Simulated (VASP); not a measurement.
Runs of VASP 6.6.1 on SiGe. Symmetry: R-3m, No. 166, trigonal system. Conventional cell: a = 3.924 Å, b = 3.924 Å, c = 19.201 Å, α = 90.00°, β = 90.00°, γ = 120.00°. Si (site symmetry 3m) has 1 Si at 2.35 Å and 3 Ge at 2.40 Å within 3.1 Å. Ge (site symmetry 3m) has 3 Si at 2.40 Å and 1 Ge at 2.46 Å within 3.2 Å. 

```tsv
task	level	potentials or basis	k mesh	cutoff (eV)	GW scheme	GW iterations	cutoff of the response function	frequency points	empty bands	gap on the mesh (eV)	pressure (GPa)	largest force (eV/Å)
single point	PBE	VASP PAW PBE potentials, release 64 (Si, Ge_d)	4 × 4 × 4	500	-	-	-	-	-	0.42	2.3	0.08
single point	PBE	VASP PAW PBE potentials, release 64 (Si, Ge_d)	2 × 2 × 2	500	-	-	-	-	-	(b)	5.4	0.36
single point	LDA	VASP PAW LDA potentials, release 64 (Si, Ge_d)	2 × 2 × 2	500	-	-	-	-	-	(a)	1.0	0.29
single point	PBEsol	VASP PAW PBE potentials, release 64 (Si, Ge_d)	4 × 4 × 4	500	-	-	-	-	-	0.32	-0.1	0.04
single point	r2SCAN	VASP PAW PBE potentials, release 64 (Si, Ge_d)	4 × 4 × 4	550	-	-	-	-	-	0.64	0.2	0.04
```

Alike in all rows: no spin polarisation; cell as given; smearing gaussian 0.01 eV.

Problem. Estimate the missing entries.

Solution. (a) 0.27; (b) 0.41.

Caveats: all runs use coarse meshes; the PAW data sets were made with another functional, which shifts forces and pressure a little (some runs).

A k mesh can miss the band edges, and the runs leave out spin-orbit coupling on Ge.

Wall times with 4 atoms in the input: LDA single point, 12 s; PBE single point (2 runs), 21 to 33 s each; PBEsol single point, 31 s; r2SCAN single point, 3 min. They ran on one MPI rank of Intel Xeon 6975P-C (Granite Rapids). Launch command: `mpirun -np 1 vasp_std > vasp.out`. The times give a sense of scale, and aren't a controlled comparison. The hosts were shared with other jobs.
